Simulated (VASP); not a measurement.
Here is a VASP 6.6.1 calculation.

The input INCAR:

```
PREC = Accurate ; ENCUT = 500
EDIFF = 1E-6 ; ISMEAR = -1
SIGMA = 0.15 ; LREAL = F
LASPH = T ; NELM = 120
ALGO = Normal ; ISIF = 2
LWAVE = F ; LCHARG = F
GGA = PE ; NBANDS = 66
GGA_COMPAT = F
```

Contents of KPOINTS:

```
Automatic mesh
0
Gamma
  12 12 2
```

POSCAR

```
In2GaAs3
1.0
    4.2626496879      0.0000000289      0.0000000000
   -2.1313248689      3.6915629027      0.0000000000
    0.0000000000      0.0000000000     21.0892704530
In Ga As
4 2 6
Direct
    0.3333333333      0.6666666667      0.6641166606
    0.3333333333      0.6666666667      0.0087623130
    0.6666666667      0.3333333333      0.4918179119
    0.6666666667      0.3333333333      0.8364179851
    0.3333333333      0.6666666667      0.3277403740
    0.6666666667      0.3333333333      0.1723660653
    0.3333333333      0.6666666667      0.1360956467
    0.3333333333      0.6666666667      0.4464558944
    0.3333333333      0.6666666667      0.7908930096
    0.6666666667      0.3333333333      0.2915967892
    0.6666666667      0.3333333333      0.6186502621
    0.6666666667      0.3333333333      0.9630850883
```

Potentials or basis: VASP PAW PBE potentials, release 64 (In_d, Ga_d, As).

Run with:

```sh
$ cat potpaw_PBE.64/In_d/POTCAR potpaw_PBE.64/Ga_d/POTCAR potpaw_PBE.64/As/POTCAR > POTCAR
$ mpirun -np 1 vasp_std > vasp.out
```

(1) What does it give for the band gap on the k mesh?

(2) What does it give for the largest force?

(3) What does it give for the pressure?

Answers

(1) zero (filled and empty bands touch).

(2) 0.007 eV/Å.

(3) 0.1 GPa.

Caveat: semilocal functionals underestimate gaps, and a narrow one can read as zero; spin-orbit coupling is left out, which moves the levels of the heavy elements.

Cost: the PBE single point behind this (12 atoms in its input) took 15 min on one MPI rank of Intel Xeon 8259CL. The host was shared with other jobs.
